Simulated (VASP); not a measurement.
Lu3Si4O14 (a cell with a defect), 21 atoms in the cell. The cell holds a defect, 21 atoms: a = 5.539 Å, b = 5.539 Å, c = 9.382 Å, α = 82.75°, β = 82.75°, γ = 105.14°. 

```yaml
Program: VASP 6.6.1
Task: single point
Functional: PBE
Potentials_or_basis: VASP PAW PBE potentials, release 64 (Lu, Si, O)
Cutoff: 520 eV
k_mesh: 3 × 3 × 2
Occupations: fermi-dirac, width 0.05 eV
Spin: no spin polarisation
Dipole_correction: no
Further_INCAR_settings: ALGO = Normal; EDIFF = 1e-06; NBANDS = 104
```

Potentials or basis: VASP PAW PBE potentials, release 64 (Lu, Si, O).

Run with:

```bash
$ cat potpaw_PBE.64/Lu/POTCAR potpaw_PBE.64/Si/POTCAR potpaw_PBE.64/O/POTCAR > POTCAR
$ mpirun -np 1 vasp_std > vasp.out
```

Hardware: 1 thread of Oxide Virtual Turin-like Processor, on a shared host.

Q: How long does it take, and how much memory?

A: Run time: 7.7 min on 1 thread of Oxide Virtual Turin-like Processor, with other jobs on the host, peak memory 0.43 GiB. Counts: scf iterations 27, k points 10.
